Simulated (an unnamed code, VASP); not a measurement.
## FePt in VASP and in the unnamed code

```
Fe Pt
1.0
     2.72902    0.00000    0.00000
     0.00000    2.72902    0.00000
     0.00000    0.00000    3.76643
Fe Pt
1 1
Direct
  0.00000 0.00000 0.00000
  0.50000 0.50000 0.50000
```

Alike in both runs: functional PBE; k mesh 16 × 16 × 12; occupations gaussian, width 0.1 eV; collinear spin.

The unnamed code relaxed the structure, and its values are those at the end. VASP's run is a single point on that final structure, the one shown.

|  | VASP | unnamed code |
| --- | --- | --- |
| version | VASP 6.6.1 | unnamed code |
| potentials or method | VASP PAW PBE potentials, release 64 (Fe, Pt) | scalar-relativistic, plane waves, PAW |
| plane-wave cutoff (eV) | 520 | 420 |
| valence electrons in the cell | 18 | 34 |

|  | VASP | unnamed code | unnamed code less VASP |
| --- | --- | --- | --- |
| gap on the k mesh at the Fermi level (eV) | none | none | - |
| pressure (GPa) | -0.5 | 0.0 | +0.43 |
| net moment per atom (μB) | 1.64 | 1.65 | +0.003 |
| size of the moment on the site where the two differ most (μB) | 0.32 | 0.38 | +0.057 |

Site moments also hang on the region over which each program counts them. A gap of «none» marks a metal or a gap that the smearing closes. VASP's potentials hold 18 valence electrons a cell and the unnamed code's 34, so a difference there can come from the potentials and not from the codes.

Neither program's run includes spin-orbit coupling.

Run times:

|  | VASP | unnamed code |
| --- | --- | --- |
| wall time | not given | 236 s |
| run on | 1 core | 1 thread |
| processor | Intel Xeon Platinum 8175M (Skylake/Cascade Lake) | AMD EPYC (Zen 3) |
| launch command | `mpirun -np 1 vasp_std > vasp.out` | `dft run input.yaml --threads 1 --pin off --max-ram 2560MiB --backend cpu --events-out ev --progress --plain --runs-dir out` |

Each run was timed once on a host shared with other jobs, which can slow it. The unnamed code's time covers its whole relaxation, of 4 steps. The unnamed code was a development build.
